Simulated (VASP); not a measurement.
Set up this calculation in VASP 6.6.1, as the native input.

```yaml
Task: single point
Functional: PBEsol
Potentials_or_basis: VASP PAW PBE potentials, release 64 (Co)
Cutoff: 520 eV
k_mesh: 3 × 3 × 1
Occupations: fermi-dirac, width 0.1 eV
Spin: collinear spin, ferromagnetic start
Starting_moments: "[1.78, 1.78, 1.78, 1.78, 1.74, 1.74, 1.74, 1.74, 1.78, 1.78, 1.78, 1.78] μB"
Dipole_correction: no
Further_INCAR_settings: ALGO = Normal; EDIFF = 1e-06; NBANDS = 70; NELMDL = -8
```

The structure of Co lies in POSCAR:

```
Co
1.0
    5.0200000000      0.0000000000      0.0000000000
    2.5100000000      4.3474480000      0.0000000000
    0.0000000000      0.0000000000     16.0712200000
Co
12
Direct
    0.0000000000      0.0000000000      0.0622230297
    0.5000000000      0.0000000000      0.0622230297
    0.0000027602      0.4999944795      0.0622230297
    0.5000027602      0.4999944795      0.0622230297
   -0.1313578382      0.3319188637      0.1852379595
    0.3573169513      0.3395095237      0.1847526199
   -0.1964438757      0.8814136477      0.1829543743
    0.3340391998      0.8327184132      0.1819525836
   -0.0051329419      0.0259232543      0.3027523735
    0.5099102171      0.0169524742      0.3191170303
    0.0273970442      0.5330943579      0.3052848508
    0.5371989471      0.5301040979      0.3096591298
```

One way to write it, as run:

INCAR

```
SYSTEM = Co
PREC     = Accurate       ! precision mode
ENCUT    = 520            ! plane-wave cutoff, eV
EDIFF    = 1E-6           ! SCF threshold, eV
ISMEAR   = -1             ! smearing method
SIGMA    = 0.1            ! smearing width, eV
LREAL    = .False.        ! projectors in reciprocal space
LASPH    = .True.         ! aspherical terms in the spheres
NELM     = 200            ! most SCF steps
ALGO     = Normal         ! electronic algorithm
ISIF     = 2              ! what is computed and relaxed
LWAVE    = .False.        ! write WAVECAR
LCHARG   = .False.        ! write CHGCAR
ISPIN    = 2              ! spin polarisation
MAGMOM   = 1.78 1.78 1.78 1.78 1.74 1.74 1.74 1.74 1.78 1.78 1.78 1.78 ! initial moments
LORBIT   = 11             ! projections on sites
LMAXMIX  = 4              ! l up to which the mixer works
GGA      = PS             ! functional
NBANDS   = 70             ! bands
GGA_COMPAT= .False.      
NELMDL   = -8
```

KPOINTS

```
Automatic mesh
0
Gamma
  3 3 1
  0 0 0
```

Potentials or basis: VASP PAW PBE potentials, release 64 (Co).

Command:

```bash
$ cat potpaw_PBE.64/Co/POTCAR > POTCAR
$ mpirun -np 1 vasp_std > vasp.out
```

Results of the run:

```json
{"Largest force": "1.450 eV/Å", "Net moment": "20.71 μB per cell", "Site moments": "Co +1.74, +1.73, +1.77, +1.75, +1.68, +1.72, +1.70, +1.83, +1.76 (each value once) μB", "Valence electrons inside the program's atomic spheres": "Co 8.13, 8.14, 8.10, 8.12, 8.30, 8.28, 8.27, 8.16, 8.02, 8.09 (each value once)"}
```

Caveat: the k points lie up to 0.48 Å⁻¹ apart; the PAW data sets were made with another functional, which shifts forces and pressure a little.

It took 40 min on 1 thread of Intel Xeon 8259CL (shared host), peak memory 0.7 GiB.
